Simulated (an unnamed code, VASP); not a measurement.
BaHf3O2: VASP beside the unnamed code

File INCAR:

```
SYSTEM = BaHf3O2
PREC = Accurate ; ENCUT = 600
EDIFF = 1E-7 ; ISMEAR = 0
SIGMA = 0.1 ; LREAL = .False.
LASPH = .True. ; NELM = 80
ALGO = Normal ; ISIF = 3
LWAVE = .False. ; LCHARG = .False.
GGA = PE ; IBRION = 2
NSW = 100 ; EDIFFG = -0.01
```

Contents of KPOINTS:

```
regular mesh
0
Gamma
  12 12 4
  0 0 0
```

The input POSCAR:

```
BaHf3O2
1.0
    3.1660300737      0.0000000000      0.0000000000
    0.0000000000      3.1660300737      0.0000000000
    0.0000000000      0.0000000000     10.7784103746
Ba Hf O
1 3 2
Direct
    0.0000000000      0.0000000000      0.5000000000
    0.5000000000      0.5000000000      0.7906693256
    0.5000000000      0.5000000000      0.2093306744
    0.0000000000      0.0000000000      0.0000000000
    0.0000000000      0.0000000000      0.2292768893
    0.0000000000      0.0000000000      0.7707231107
```

Input for the unnamed code:

```yaml
crystal:
  lattice:
    - [3.1660300737, 0.0, 0.0]
    - [0.0, 3.1660300737, 0.0]
    - [0.0, 0.0, 10.7784103746]
  atoms:
    - { symbol: Ba, position: [0.0, 0.0, 0.5] }
    - { symbol: Hf, position: [0.5, 0.5, 0.7906693256] }
    - { symbol: Hf, position: [0.5, 0.5, 0.2093306744] }
    - { symbol: Hf, position: [0.0, 0.0, 0.0] }
    - { symbol: O, position: [0.0, 0.0, 0.2292768893] }
    - { symbol: O, position: [0.0, 0.0, 0.7707231107] }
basis:
  ecutwfc: 420
kpoints:
  mp_grid: { grid: [12, 12, 4] }
hamiltonian:
  xc: pbe
scf:
  occupations: { method: gaussian, width: 0.1 }
output:
  forces: true
  stress: true
  eigenvalues: true
relax:
  adjacent_minimum: "off"
  f_tol: 0.01
  max_steps: 80
  cell: { stress_tol: 0.05 }
```

Alike in both runs: task relaxation of cell and atoms; functional PBE; k mesh 12 × 12 × 4; occupations gaussian, width 0.1 eV; no spin polarisation.

|  | VASP | unnamed code |
| --- | --- | --- |
| version | VASP 6.6.1 | unnamed code |
| potentials or method | VASP PAW PBE potentials, release 64 (Ba_sv, Hf_pv, O) | scalar-relativistic, plane waves, PAW |
| plane-wave cutoff (eV) | 600 | 420 |
| valence electrons in the cell | 52 | 100 |

The unnamed code gave:

- gap on the k mesh at the Fermi level, each at its own relaxed structure (eV): none
- relaxed volume (Å³/atom): 18.05
- relaxed length of the cell vector where the two differ most in proportion (Å): 10.799

**Question.** What did VASP give for the same quantities?

**Answer.** gap on the k mesh at the Fermi level, each at its own relaxed structure (eV): none; relaxed volume (Å³/atom): 18.04; relaxed length of the cell vector where the two differ most in proportion (Å): 10.826.

A gap of «none» marks a metal or a gap that the smearing closes. VASP's potentials hold 52 valence electrons a cell and the unnamed code's 100, so a difference there can come from the potentials and not from the codes.

Neither program's run includes spin-orbit coupling.

How long it took:

|  | VASP | unnamed code |
| --- | --- | --- |
| wall time | not given | 284 s |
| run on | 1 core | 1 thread |
| processor | Intel Xeon 6975P-C (Granite Rapids) | AMD EPYC 7R43 (Zen 3) |
| launch command | `mpirun -np 1 vasp_std > vasp.out` | `dft run input.yaml --threads 1 --pin off --max-ram 2560MiB --backend cpu --events-out ev --progress --plain --runs-dir out` |

Each run was timed once on a shared host, so it is rough. The unnamed code's time covers its whole relaxation, of 5 steps. The unnamed code was a development build.
